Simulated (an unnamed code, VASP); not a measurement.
# Two plane-wave programs on Al2Cu

The input INCAR:

```
PREC = Accurate ; ENCUT = 520
EDIFF = 1E-7 ; ISMEAR = 0
SIGMA = 0.15 ; LREAL = F
LASPH = T ; NELM = 60
ALGO = Normal ; ISIF = 2
LWAVE = F ; LCHARG = T
GGA = CA ; LELF = T
LVHAR = T ; NBANDS = 16
```

Contents of KPOINTS:

```
regular mesh
0
Gamma
  10 10 14
```

POSCAR

```
Al2Cu
1.0
    3.8536000000      0.0000000000      0.0000000000
    0.0000000000      3.8536000000      0.0000000000
    0.0000000000      0.0000000000      2.7461000000
Al Cu
2 1
Direct
    0.5000000000      0.0000000000      0.5000000000
    0.0000000000      0.5000000000      0.5000000000
    0.0000000000      0.0000000000      0.0000000000
```

Input for the unnamed code:

```yaml
crystal:
  lattice:
    - [3.8536, 0.0, 0.0]
    - [0.0, 3.8536, 0.0]
    - [0.0, 0.0, 2.7461]
  atoms:
    - { symbol: Al, position: [0.5, 0.0, 0.5] }
    - { symbol: Al, position: [0.0, 0.5, 0.5] }
    - { symbol: Cu, position: [0.0, 0.0, 0.0] }
basis:
  ecutwfc: 520.0
kpoints:
  mp_grid: { grid: [10, 10, 14] }
hamiltonian:
  xc: lda
  pseudopotentials: { kind: paw, paw: { folder: soft_1 } }
scf:
  occupations: { method: gaussian, width: 0.15 }
output:
  forces: true
  stress: true
  eigenvalues: true
```

Alike in both runs: task single point; functional LDA; k mesh 10 × 10 × 14; occupations gaussian, width 0.15 eV; no spin polarisation.

|  | VASP | unnamed code |
| --- | --- | --- |
| version | VASP 6.6.1 | unnamed code |
| potentials or method | VASP PAW LDA potentials, release 64 (Al, Cu), cutoff 520 eV | scalar-relativistic, plane waves, PAW |
| valence electrons in the cell | 17 | 25 |

The unnamed code gave:

```
gap on the k mesh at the Fermi level (eV)                     : none
pressure (GPa)                                                : 17.1
traceless stress, the component that is largest in VASP (GPa) : -2.03
```

What did VASP give for the same quantities?

gap on the k mesh at the Fermi level (eV): none; pressure (GPa): 17.4; traceless stress, the component that is largest in VASP (GPa): -1.97.

LDA's correlation is that of Perdew and Zunger in VASP and of Perdew and Wang (1992) in the unnamed code. A gap of «none» marks a metal or a gap that the smearing closes. VASP's potentials hold 17 valence electrons a cell and the unnamed code's 25, so a difference there can come from the potentials and not from the codes.

Run times:

|  | unnamed code | VASP |
| --- | --- | --- |
| wall time | 9.1 s | not given |
| run on | 2 threads | 1 core |
| processor | Arm Neoverse N1 | AMD EPYC 9R45 (Zen 5) |
| launch command | `dft run input.yaml --threads 2 --pin off --max-ram 4096MiB --backend cpu --events-out ev --progress --plain --runs-dir out` | `mpirun -np 1 vasp_std > vasp.out` |

Each run was timed once on a host shared with other jobs, which can slow it. A run may also have computed things that aren't shown. The unnamed code was a development build. These times show the scale of the cost.
